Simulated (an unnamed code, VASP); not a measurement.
# One calculation of Si3BTe2, two programs

```
Si B Te
1.0
     3.64545    0.00000    0.00000
     0.00000    3.64545    0.00000
     0.00000    0.00000   11.30948
Si B Te
3 1 2
Direct
  0.50000 0.50000 0.75311
  0.50000 0.50000 0.24689
  0.00000 0.00000 0.50000
  0.00000 0.00000 0.00000
  0.50000 0.50000 0.50000
  0.50000 0.50000 0.00000
```

Alike in both runs: functional PBE; k mesh 10 × 10 × 4; occupations gaussian, width 0.1 eV; no spin polarisation.

The unnamed code relaxed the structure, and its values are those at the end. VASP's run is a single point on that final structure, the one shown.

|  | VASP | unnamed code |
| --- | --- | --- |
| version | VASP 6.6.1 | unnamed code |
| potentials or method | VASP PAW PBE potentials, release 64 (Si, B, Te) | scalar-relativistic, plane waves, PAW |
| plane-wave cutoff (eV) | 520 | 420 |
| valence electrons in the cell | 27 | 47 |

|  | VASP | unnamed code | unnamed code less VASP |
| --- | --- | --- | --- |
| gap on the k mesh at the Fermi level (eV) | none | none | - |
| pressure (GPa) | 0.0 | 0.0 | -0.03 |

A gap of «none» marks a metal or a gap that the smearing closes. With one functional, cell and mesh, what is left measures potentials, basis and numerics. VASP's potentials hold 27 valence electrons a cell and the unnamed code's 47, so a difference there can come from the potentials and not from the codes.

Neither program's run includes spin-orbit coupling.

How long it took:

- unnamed code: 68 s of wall time on 1 thread of an Intel Xeon 6975P-C (Granite Rapids), started by `dft run input.yaml --threads 1 --pin off --max-ram 2560MiB --backend cpu --events-out ev --progress --plain --runs-dir out`.

Each run was timed once on a host shared with other jobs, which can slow it. The unnamed code's time covers its whole relaxation, of 6 steps. The unnamed code was a development build. These times show the scale of the cost.
